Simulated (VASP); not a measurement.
The system is In.

```
In
1.0
     3.06000    0.00000    0.00000
     0.00000    3.06000    0.00000
     0.00000    0.00000    3.06000
In
1
Direct
  0.00000 0.00000 0.00000
```

This isn't the form of In at room conditions, which is tetragonal.

```yaml
Program: VASP 6.6.1
Task: relaxation of cell and atoms
Functional: PBEsol
Potentials_or_basis: VASP PAW PBE potentials, release 64 (In_d)
Cutoff: 500 eV
k_mesh: 7 × 7 × 7
Occupations: methfessel-paxton, width 0.1 eV
Spin: no spin polarisation
```

At the start: pressure -2.0 GPa; volume 28.65 Å³/atom.

Q: How do energy, volume and symmetry change on relaxing?

A: Over 3 steps the energy falls by 10.7 meV/atom and the volume is 26.87 Å³/atom (-6.2 %); space group Pm-3m (No. 221, to 0.1 Å) before and after.

Step by step:
```tsv
step	energy change (eV)	largest force (eV/Å)	pressure (GPa)	volume (Å³)
1	0.0000	0.0000	-1.96	28.65
2	-0.0103	0.0000	-0.38	27.22
3	-0.0107	0.0000	0.02	26.87
```

Final structure:
```xyz
1
Lattice="2.9951 0.0000 0.0000 0.0000 2.9951 0.0000 0.0000 0.0000 2.9951" Properties=species:S:1:pos:R:3 pbc="T T T"
In    0.0000    0.0000    0.0000
```

Caveat: the PAW data sets were made with another functional, which shifts forces and pressure a little.

Timing: the PBEsol cell relaxation behind this took 16 s (wall time) on one MPI rank of Intel Xeon 8481C. Command: `mpirun -np 1 vasp_std > vasp.out`. The host was shared with other jobs.
